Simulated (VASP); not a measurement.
# AlGa3AsP3 (P1) in VASP: single point with PBEsol

Aim: the single point of AlGa3AsP3 with PBEsol.

All numbers are computed with VASP 6.6.1; they aren't measurements. Logs are shortened: lines on timing, memory, paths and dates and some standing lists are left out, and cuts for length are marked.

**1. The cell of the first run**

The typed cell holds 64 atoms: a = 11.000 Å, b = 11.000 Å, c = 11.000 Å, α = 90.00°, β = 90.00°, γ = 90.00°.

**2. Single point, PBEsol**

INCAR

```
  ALGO = Normal
  EDIFF = 1E-7
  ENCUT = 520
  GGA = PS
  ISIF = 2
  ISMEAR = -1
  ISYM = 0
  LASPH = True
  LCHARG = False
  LREAL = Auto
  LWAVE = False
  NBANDS = 286
  NCORE = 4
  NELM = 80
  PREC = Accurate
  SIGMA = 0.05
```

KPOINTS

```
Automatic mesh
0
Gamma
  1 1 1
  0.25 0.25 0.25
```

POSCAR

```
AlGa3AsP3
1.0
   11.0004254296      0.0000000000      0.0000000000
    0.0000000000     11.0004254296      0.0000000000
    0.0000000000      0.0000000000     11.0004254296
Ga Al P As
24 8 24 8
Direct
    0.9973640000      0.0018720000      0.0024670000
    0.9982190000      0.5023470000      0.0025140000
    0.4971830000      0.0019440000      0.0027950000
    0.4979920000      0.5011700000      0.0023410000
    0.2521270000      0.2476890000      0.5021810000
    0.2453670000      0.7475920000      0.4957540000
    0.7531000000      0.2478270000      0.5019000000
    0.7522890000      0.7478020000      0.5022890000
    0.2489270000      0.9989510000      0.2507390000
    0.2494630000      0.0053680000      0.7506650000
    0.2522570000      0.5017210000      0.2471140000
    0.2523020000      0.5025390000      0.7470710000
    0.7528090000      0.0024210000      0.2473740000
    0.7533870000      0.0019810000      0.7471130000
    0.7526510000      0.5030010000      0.2478060000
    0.7532410000      0.5016470000      0.7478270000
    0.9979180000      0.2479460000      0.2476740000
    0.9979870000      0.2479850000      0.7471210000
    0.0006270000      0.7513700000      0.2500510000
    0.9980910000      0.7479550000      0.7475710000
    0.4977430000      0.2482490000      0.2471770000
    0.4984280000      0.2481680000      0.7476760000
    0.4976900000      0.7480040000      0.2476180000
    0.5013900000      0.7448290000      0.7505530000
    0.0006250000      0.9986130000      0.4985130000
    0.9967880000      0.5016950000      0.5015290000
    0.5006150000      0.0056840000      0.4985400000
    0.4967250000      0.5024040000      0.5018330000
    0.2518570000      0.2468290000      0.0031050000
    0.2523370000      0.7470340000      0.0021440000
    0.7521790000      0.2470780000      0.0019400000
    0.7528630000      0.7472350000      0.0029770000
    0.1241580000      0.1234330000      0.1261040000
    0.1241220000      0.1246950000      0.6236310000
    0.1246050000      0.6253740000      0.1259690000
    0.1239280000      0.6246730000      0.6237010000
    0.6245430000      0.1245200000      0.1250380000
    0.6264100000      0.1257690000      0.6247820000
    0.6242470000      0.6245240000      0.1250510000
    0.6262770000      0.6236200000      0.6245990000
    0.3748360000      0.3749620000      0.1244460000
    0.3746210000      0.3743440000      0.6249670000
    0.3737920000      0.8750160000      0.1256350000
    0.8749050000      0.3751470000      0.1246870000
    0.8749870000      0.3743940000      0.6248750000
    0.8757220000      0.8751470000      0.1254850000
    0.8758330000      0.8743590000      0.6240380000
    0.3736460000      0.1255090000      0.3732570000
    0.3757680000      0.1256700000      0.8755980000
    0.3734960000      0.6253800000      0.3736780000
    0.3755920000      0.6236740000      0.8754300000
    0.8758010000      0.1245310000      0.3746410000
    0.8757980000      0.1248090000      0.8745240000
    0.8757720000      0.6266420000      0.3743810000
    0.8756490000      0.6246950000      0.8748190000
    0.1243730000      0.8746680000      0.3735930000
    0.3740470000      0.8742170000      0.6237570000
    0.1252460000      0.3749080000      0.3747600000
    0.1252630000      0.3750160000      0.8749700000
    0.1243410000      0.8749530000      0.8758840000
    0.6253010000      0.3751510000      0.3749350000
    0.6254620000      0.3750820000      0.8749050000
    0.6261710000      0.8747470000      0.3739210000
    0.6262250000      0.8756720000      0.8760300000
```

Potentials or basis: VASP PAW PBE potentials, release 64 (Ga_d, Al, P, As).

The run is started by

```console
$ cat potpaw_PBE.64/Ga_d/POTCAR potpaw_PBE.64/Al/POTCAR potpaw_PBE.64/P/POTCAR potpaw_PBE.64/As/POTCAR > POTCAR
$ mpirun -np 4 vasp_std > vasp.out
```

OUTCAR:

```text
EDIFF = 1E-7
   ENCUT = 520
   GGA = PS
   ISIF = 2
   ISMEAR = -1
   ISYM = 0
   LASPH = True
   LREAL = Auto
   NELM = 80
   PREC = Accurate

 ion  position               nearest neighbor table
   1  0.997  0.002  0.002-  46 2.36  33 2.36  53 2.37  60 2.42
   2  0.998  0.502  0.003-  55 2.37  44 2.37  35 2.37  59 2.43
   3  0.497  0.002  0.003-  37 2.36  49 2.37  43 2.37  64 2.43
   4  0.498  0.501  0.002-  41 2.36  51 2.36  39 2.36  62 2.42
   5  0.252  0.248  0.502-  42 2.36  34 2.37  48 2.37  58 2.42
   6  0.245  0.748  0.496-  56 2.35  36 2.37  50 2.37  57 2.43
[... 56 lines left out ...]
  63  0.626  0.875  0.374-  13 2.42  27 2.42   8 2.42  23 2.42
  64  0.626  0.876  0.876-  24 2.42  32 2.43   3 2.43  14 2.43

IMPORTANT INFORMATION: All symmetrisations will be switched off!
NOSYMM: (Re-)initialisation of all symmetry stuff for point group C_1.

----------------------------------------------------------------------------------------

                                     Primitive cell

  volume of cell :    1331.1544

  direct lattice vectors                    reciprocal lattice vectors
    11.000425430  0.000000000  0.000000000     0.090905575  0.000000000  0.000000000
     0.000000000 11.000425430  0.000000000     0.000000000  0.090905575  0.000000000
     0.000000000  0.000000000 11.000425430     0.000000000  0.000000000  0.090905575

  length of vectors
    11.000425430 11.000425430 11.000425430     0.090905575  0.090905575  0.090905575

  position of ions in fractional coordinates (direct lattice)
     0.997364000  0.001872000  0.002467000
     0.998219000  0.502347000  0.002514000
     0.497183000  0.001944000  0.002795000
     0.497992000  0.501170000  0.002341000
     0.252127000  0.247689000  0.502181000
     0.245367000  0.747592000  0.495754000
[... 56 lines left out ...]
     0.626171000  0.874747000  0.373921000
     0.626225000  0.875672000  0.876030000

  ion indices of the primitive-cell ions
   primitive index   ion index
                 1           1
                 2           2
                 3           3
                 4           4
                 5           5
                 6           6
[... 56 lines left out ...]
                63          63
                64          64

----------------------------------------------------------------------------------------

 KPOINTS: Automatic mesh

Automatic generation of k-mesh.
 Grid dimensions read from file:
 generate k-points for:    1    1    1

 Generating k-lattice:

  Cartesian coordinates                     Fractional coordinates (reciprocal lattice)
     0.090905575  0.000000000  0.000000000     1.000000000  0.000000000  0.000000000
     0.000000000  0.090905575  0.000000000     0.000000000  1.000000000  0.000000000
     0.000000000  0.000000000  0.090905575     0.000000000  0.000000000  1.000000000

  Length of vectors
     0.090905575  0.090905575  0.090905575

  Shift w.r.t. Gamma in fractional coordinates (k-lattice)
     0.250000000  0.250000000  0.250000000

 Subroutine IBZKPT returns following result:
 ===========================================

 Found      4 irreducible k-points:

 Following reciprocal coordinates:
            Coordinates               Weight
  0.250000  0.250000  0.250000      2.000000
 -0.250000  0.250000  0.250000      2.000000
 -0.250000 -0.250000  0.250000      2.000000
  0.250000 -0.250000  0.250000      2.000000
   k-points           NKPTS =      4   k-points in BZ     NKDIM =      4   number of bands    NBANDS=    286
   number of dos      NEDOS =    301   number of ions     NIONS =     64
   total plane-waves  NPLWV = 592704
   dimension x,y,z NGX =    84 NGY =   84 NGZ =   84
   dimension x,y,z NGXF=   168 NGYF=  168 NGZF=  168
   ions per type =              24   8  24   8
   NGX,Y,Z   is equivalent  to a cutoff of  12.69, 12.69, 12.69 a.u.
   NGXF,Y,Z  is equivalent  to a cutoff of  25.39, 25.39, 25.39 a.u.
 SYSTEM =  unknown system
   PREC   = accura    normal or accurate (medium, high low for compatibility)
   ISTART =      0    job   : 0-new  1-cont  2-samecut
   ICHARG =      2    charge: 1-file 2-atom 10-const
   ISPIN  =      1    spin polarized calculation?
   LNONCOLLINEAR =      F non collinear calculations
   LSORBIT =      F    spin-orbit coupling
   LASPH  =      T    aspherical Exc in radial PAW
   ENCUT  =  520.0 eV  38.22 Ry    6.18 a.u.  20.45 20.45 20.45*2*pi/ulx,y,z
   NELM   =     80;   NELMIN=  2; NELMDL= -5     # of ELM steps
   EDIFF  = 0.1E-06   stopping-criterion for ELM
   LREAL  =      T    real-space projection
   EDIFFG = 0.1E-05   stopping-criterion for IOM
   NSW    =      0    number of steps for IOM
   IBRION =     -1    ionic relax: 0-MD 1-quasi-New 2-CG
   NFREE  =      0    steps in history (QN), initial steepest desc. (CG)
   ISIF   =      2    stress and relaxation
   ISYM   =      0    0-nonsym 1-usesym 2-fastsym
   POTIM  = 0.5000    time-step for ionic-motion
   TEBEG  =    0.0;   TEEND  =   0.0 temperature during run
   PSTRESS=    0.0 pullay stress
   NELECT =     496.0000    total number of electrons
   NUPDOWN=      -1.0000    fix difference up-down
   EMIN   =  10.00;   EMAX   =-10.00  energy-range for DOS
   EFERMI =   0.00;   METHOD = LEGACY
   ISMEAR =    -1;   SIGMA  =   0.05  broadening in eV -4-tet -1-fermi 0-gaus
   EFERMI_NEDOS =   21; number of points for ismear=-14 and -15
   IALGO  =     38    algorithm
   IMIX   =      4    mixing-type and parameters
     AMIX     =   0.40;   BMIX     =  1.00
     AMIX_MAG =   1.60;   BMIX_MAG =  1.00
  volume/ion in A,a.u.               =      20.80       140.36
  Fermi-wavevector in a.u.,A,eV,Ry     =   1.178038  2.226169 18.881800  1.387773
  Thomas-Fermi vector in A             =   2.314374
   LORBIT       =      0    0 simple, 1 ext, 2 COOP (PROOUT), +10 PAW based schemes
   GGA     = PS    functional components
   LHFCALC =     F    Hartree Fock is set to
   AEXX    =    0.0000 exact exchange contribution
   IVDW    =     0    specifies the selected vdW correction
   LEPSILON=     F    determine dielectric tensor
   LRPA    =     F    only Hartree local field effects (RPA)
 non-spin polarized calculation
  energy-cutoff  :      520.00
  volume of cell :     1331.15
 maximum number of plane-waves:     35844
 NGX is ok and might be reduce to    84

 number of electron     496.0000323 magnetization

 Free energy of the ion-electron system (eV)
  ---------------------------------------------------
  ext. energy  EPLUGINS =         0.00000000
  ---------------------------------------------------
  free energy    TOTEN  =      -318.70162338 eV

  energy without entropy =     -318.70162329  energy(sigma->0) =     -318.70162333

 E-fermi :   5.0894     XC(G=0):  -9.8081

 val. band max:        4.1857311660   @ k =   0.2500  -0.2500   0.2500
 cond. band min:       5.9415802138   @ k =  -0.2500  -0.2500   0.2500
 fundamental gap:      1.7558490478
 Fermi energy:         5.0893582583

 k-point     1 :       0.2500    0.2500    0.2500
  band No.  band energies     occupation
      1     -10.2219      2.00000
      2     -10.2129      2.00000
      3     -10.2103      2.00000
      4     -10.2084      2.00000
      5     -10.2072      2.00000
      6     -10.2052      2.00000
[... 252 lines left out ...]
    259       6.9274      0.00000
    260       6.9494      0.00000

 k-point     2 :      -0.2500    0.2500    0.2500
  band No.  band energies     occupation
      1     -10.2226      2.00000
      2     -10.2131      2.00000
      3     -10.2103      2.00000
      4     -10.2077      2.00000
      5     -10.2064      2.00000
      6     -10.2050      2.00000
[... 252 lines left out ...]
    259       6.9171      0.00000
    260       6.9364      0.00000

 k-point     3 :      -0.2500   -0.2500    0.2500
  band No.  band energies     occupation
      1     -10.2221      2.00000
      2     -10.2126      2.00000
      3     -10.2104      2.00000
      4     -10.2082      2.00000
      5     -10.2076      2.00000
      6     -10.2047      2.00000
[... 252 lines left out ...]
    259       6.9217      0.00000
    260       6.9355      0.00000

 k-point     4 :       0.2500   -0.2500    0.2500
  band No.  band energies     occupation
      1     -10.2225      2.00000
      2     -10.2130      2.00000
      3     -10.2099      2.00000
      4     -10.2091      2.00000
      5     -10.2068      2.00000
      6     -10.2047      2.00000
[... 252 lines left out ...]
    259       6.9185      0.00000
    260       6.9353      0.00000
 [bands above 260 left out]

------------------------ aborting loop because EDIFF is reached ----------------------------------------

  FORCE on cell =-STRESS in cart. coord.  units (eV):
  Direction    XX          YY          ZZ          XY          YZ          ZX
  --------------------------------------------------------------------------------------
  -------------------------------------------------------------------------------------
  Total        0.2619993      0.3043826      0.2514565      0.1728895      0.1075002      0.1029711
  in kB        0.3153423      0.3663549      0.3026530      0.2080897      0.1293872      0.1239360
  external PRESSURE =       0.3281167 kB  Pullay stress =       0.0000000 kB

 VOLUME and BASIS-vectors are now :
 -----------------------------------------------------------------------------
  energy-cutoff  :      520.00
  volume of cell :     1331.15
      direct lattice vectors                 reciprocal lattice vectors
    11.000425430  0.000000000  0.000000000     0.090905575  0.000000000  0.000000000
     0.000000000 11.000425430  0.000000000     0.000000000  0.090905575  0.000000000
     0.000000000  0.000000000 11.000425430     0.000000000  0.000000000  0.090905575

 POSITION                                       TOTAL-FORCE (eV/Angst)
 -----------------------------------------------------------------------------------
     10.97143      0.02059      0.02714        -0.019671      0.000395     -0.000195
     10.98083      5.52603      0.02766        -0.033620     -0.000097      0.002712
      5.46922      0.02138      0.03075        -0.014869     -0.003467      0.003560
      5.47812      5.51308      0.02575        -0.025190      0.011327      0.001157
      2.77350      2.72468      5.52420        -0.008552     -0.023436     -0.007588
      2.69914      8.22383      5.45350        -0.015383     -0.016921     -0.020657
[... 56 lines left out ...]
      6.88815      9.62259      4.11329        -0.004433      0.005481      0.009534
      6.88874      9.63276      9.63670        -0.001401     -0.023945     -0.004737
 -----------------------------------------------------------------------------------
    total drift:                                0.035452      0.016341     -0.005649

  FREE ENERGIE OF THE ION-ELECTRON SYSTEM (eV)
  ---------------------------------------------------
  free  energy   TOTEN  =      -318.7016233803 eV

  energy  without entropy=     -318.7016232895  energy(sigma->0) =     -318.70162333
```

Run time: 31 min. Hardware: 4 MPI ranks of AMD EPYC 9755, shared host; peak memory 0.53 GiB.

What came out:

| Item | Value |
| --- | --- |
| Free energy | -318.7016 eV |
| Pressure | 0.0 GPa |
| Largest force | 0.051 eV/Å |
| Band gap on the k mesh | 1.76 eV (least direct gap 1.76 eV) |

Forces on the atoms (eV/Å):
```
Ga  -0.020  0.000  0.000
Ga  -0.034  0.000  0.003
Ga  -0.015 -0.003  0.004
Ga  -0.025  0.011  0.001
Ga  -0.009 -0.023 -0.008
Ga  -0.015 -0.017 -0.021
Ga   0.001 -0.016  0.010
Ga   0.002 -0.027 -0.003
Ga  -0.004 -0.013 -0.008
Ga  -0.020  0.023 -0.001
Ga   0.011 -0.003 -0.019
Ga  -0.002  0.005 -0.007
Ga   0.009 -0.012 -0.020
Ga  -0.011  0.020 -0.008
Ga   0.012 -0.012 -0.022
Ga  -0.009  0.005 -0.023
Ga  -0.028 -0.002 -0.016
Ga  -0.009 -0.022 -0.012
Ga  -0.007 -0.003 -0.010
Ga  -0.010 -0.029 -0.007
Ga  -0.032 -0.008 -0.021
Ga  -0.014 -0.024 -0.012
Ga  -0.030 -0.008 -0.017
Ga  -0.005 -0.050 -0.007
Al   0.001  0.007  0.009
Al  -0.007  0.013  0.017
Al  -0.004  0.022  0.004
Al  -0.011  0.017  0.018
Al   0.018  0.000  0.002
Al   0.008 -0.008  0.012
Al   0.018 -0.003  0.013
Al   0.015 -0.010  0.010
P    0.012 -0.005 -0.001
P    0.028  0.016  0.017
P   -0.018  0.014  0.001
P    0.025  0.021  0.026
P   -0.002  0.008  0.004
P    0.022  0.024  0.015
P    0.004  0.001 -0.004
P    0.020  0.029  0.028
P    0.026  0.010  0.043
P    0.010  0.001 -0.005
P    0.030  0.023  0.030
P    0.026  0.024  0.031
P   -0.007  0.001 -0.004
P    0.027  0.015  0.035
P    0.004  0.005 -0.016
P   -0.002  0.002  0.006
P   -0.016  0.009 -0.007
P    0.006  0.001 -0.002
P    0.006 -0.002 -0.012
P    0.004 -0.010 -0.006
P   -0.005 -0.010 -0.014
P   -0.007 -0.005 -0.005
P    0.003  0.007 -0.007
P   -0.006  0.005  0.009
As   0.003  0.017 -0.012
As   0.004 -0.009  0.000
As   0.012  0.000 -0.003
As   0.005  0.000 -0.010
As   0.011 -0.003 -0.003
As   0.006 -0.004  0.002
As  -0.004  0.005  0.010
As  -0.001 -0.024 -0.005
```

Caveat: the PAW data sets were made with another functional, which shifts forces and pressure a little; a shifted mesh leaves out Γ, where band edges can lie. A k mesh can miss the band edges.
